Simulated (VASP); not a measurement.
MoRu2:

```
Mo Ru
1.0
     4.56096    0.00000    0.00000
    -2.28048    3.94991    0.00000
     0.00000    0.00000    4.96591
Mo Ru
2 4
Cartesian
  2.2805 1.3166 0.0000
  0.0000 2.6333 0.0000
  0.0000 0.0000 0.0000
  -0.7602 1.3166 2.4830
  1.5203 2.6333 2.4830
  1.5203 0.0000 2.4830
```

| Item | Value |
| --- | --- |
| Program | VASP 6.6.1 |
| Task | relaxation of cell and atoms |
| Functional | PBE |
| Potentials or basis | VASP PAW PBE potentials, release 64 (Mo_sv, Ru_pv) |
| Cutoff | 600 eV |
| k mesh | 12 × 12 × 8 |
| Occupations | gaussian, width 0.1 eV |
| Spin | no spin polarisation |

At the start: pressure -1.4 GPa; volume 14.91 Å³/atom.

Question: Where does the relaxation end?

Answer: Over 12 steps the energy falls by 325.5 meV/atom and the volume is 14.44 Å³/atom (-3.2 %); space group P-62m (No. 189, to 0.1 Å) before and after.

The path:
| step | energy change (eV) | largest force (eV/Å) | pressure (GPa) | volume (Å³) |
| --- | --- | --- | --- | --- |
| 1 | 0.0000 | 0.0918 | -1.37 | 89.46 |
| 2 | -1.5600 | 0.1060 | 4.91 | 85.99 |
| 3 | -1.9429 | 0.1038 | -2.15 | 87.32 |
| 4 | -1.9443 | 0.1250 | -2.63 | 87.43 |
| 5 | -1.9079 | 0.0429 | 7.21 | 84.61 |
| 6 | -1.9515 | 0.1048 | 0.08 | 86.61 |
| 7 | -1.9515 | 0.1042 | 0.13 | 86.59 |
| 8 | -1.9526 | 0.0453 | 0.10 | 86.60 |
| 9 | -1.9528 | 0.0096 | 0.08 | 86.60 |
| 10 | -1.9528 | 0.0046 | 0.07 | 86.60 |
| 11 | -1.9528 | 0.0001 | -0.17 | 86.68 |
| 12 | -1.9528 | 0.0032 | -0.03 | 86.63 |

Final structure:
```
Mo Ru
1.0
     4.78150    0.00000    0.00000
    -2.39075    4.14090    0.00000
     0.00000    0.00000    4.37552
Mo Ru
2 4
Direct
  0.66667 0.33333 0.00000
  0.33333 0.66667 0.00000
  0.00000 0.00000 0.00000
  0.00000 0.33075 0.50000
  0.66925 0.66925 0.50000
  0.33075 0.00000 0.50000
```

Timing: the PBE cell relaxation behind this (6 atoms in its input) took 1.7 h on one MPI rank of virtual AMD Turin. The command was `mpirun -np 1 vasp_std > vasp.out`. The host was shared with other jobs, which can slow a run.
